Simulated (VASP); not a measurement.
Set up this calculation in VASP 6.6.1, as the native input.

```
Task                   : single point
Functional             : PBEsol
Potentials or basis    : VASP PAW PBE potentials, release 64 (Sr_sv, Sn_d, Ti_sv, O)
Cutoff                 : 520 eV
k mesh                 : 1 × 1 × 1, shifted
Occupations            : fermi-dirac, width 0.05 eV
Spin                   : no spin polarisation
Dipole correction      : no
Further INCAR settings : LREAL = Auto; ALGO = Normal; EDIFF = 1e-06; NBANDS = 184; ISYM = 0
```

The structure of Sr7Ti8SnO23 (a cell with a defect) lies in POSCAR:

```
Sr7Ti8SnO23
1.0
    7.7828210000      0.0000000000      0.0000000000
    0.0000000000      7.7828210000      0.0000000000
    0.0000000000      0.0000000000      7.7828210000
Sr Sn Ti O
7 1 8 23
Direct
    0.0027700000      0.0063600000      0.9978410000
    0.0003080000      0.0075160000      0.5059030000
    0.9981720000      0.5002410000      0.9972730000
    0.9990640000      0.5043630000      0.4997560000
    0.5085180000      0.0009620000      0.0010820000
    0.5067990000      0.0110350000      0.5026320000
    0.5094150000      0.5000440000      0.9966190000
    0.5034420000      0.5447150000      0.4839120000
    0.2601220000      0.2604680000      0.2599920000
    0.2544130000      0.2560540000      0.7379330000
    0.2504510000      0.7607970000      0.2459120000
    0.2537960000      0.7551600000      0.7573130000
    0.7612560000      0.2548850000      0.2498810000
    0.7521490000      0.2551630000      0.7524470000
    0.7570820000      0.7568480000      0.2490230000
    0.7550530000      0.7536760000      0.7528790000
    0.2320880000      0.2289440000      0.4999880000
    0.2180760000      0.7472870000      0.0030360000
    0.2795460000      0.7459090000      0.5002390000
    0.7459040000      0.2319730000      0.0010360000
    0.7609200000      0.2521320000      0.4990680000
    0.7725420000      0.7611660000      0.0012220000
    0.7159620000      0.7332600000      0.5002640000
    0.0007710000      0.2334520000      0.2355350000
    0.0010050000      0.2464070000      0.7649650000
    0.9979190000      0.7603570000      0.2816360000
    0.9968800000      0.7448550000      0.7208540000
    0.4942910000      0.2532090000      0.2337410000
    0.4949950000      0.2366250000      0.7633200000
    0.4980430000      0.7282570000      0.2305200000
    0.4982010000      0.7475770000      0.7767340000
    0.2615190000      0.9974970000      0.2400070000
    0.2436110000      0.9969510000      0.7622330000
    0.2304560000      0.4936020000      0.2385410000
    0.2438770000      0.4932960000      0.7692010000
    0.7357010000      0.9952370000      0.2625630000
    0.7496570000      0.9949440000      0.7368330000
    0.7635430000      0.4980420000      0.2384200000
    0.7508830000      0.4977290000      0.7654230000
```

One way to write it, as run:

INCAR

```
SYSTEM = Sr7Ti8SnO23
ALGO = Normal
EDIFF = 1E-6
ENCUT = 520
GGA = PS
GGA_COMPAT = .False.
ISIF = 2
ISMEAR = -1
ISYM = 0
LASPH = .True.
LCHARG = .True.
LELF = .True.
LREAL = Auto
LVHAR = .True.
LWAVE = .False.
NBANDS = 184
NELM = 120
PREC = Accurate
SIGMA = 0.05
```

KPOINTS

```
Automatic mesh
0
Gamma
  1 1 1
  0.25 0.25 0.25
```

Potentials or basis: VASP PAW PBE potentials, release 64 (Sr_sv, Sn_d, Ti_sv, O).

Command:

```bash
$ cat potpaw_PBE.64/Sr_sv/POTCAR potpaw_PBE.64/Sn_d/POTCAR potpaw_PBE.64/Ti_sv/POTCAR potpaw_PBE.64/O/POTCAR > POTCAR
$ mpirun -np 1 vasp_std > vasp.out
```

Results of the run:

```json
{
 "Pressure": "2.0 GPa",
 "Largest force": "0.334 eV/Å",
 "Band gap on the k mesh": "0.20 eV"
}
```

Caveat: the PAW data sets were made with another functional, which shifts forces and pressure a little; spin-orbit coupling is left out, which moves the levels of the heavy elements.

Wall time 32 min on 1 thread of Intel Xeon 8259CL (shared host), peak memory 0.65 GiB.
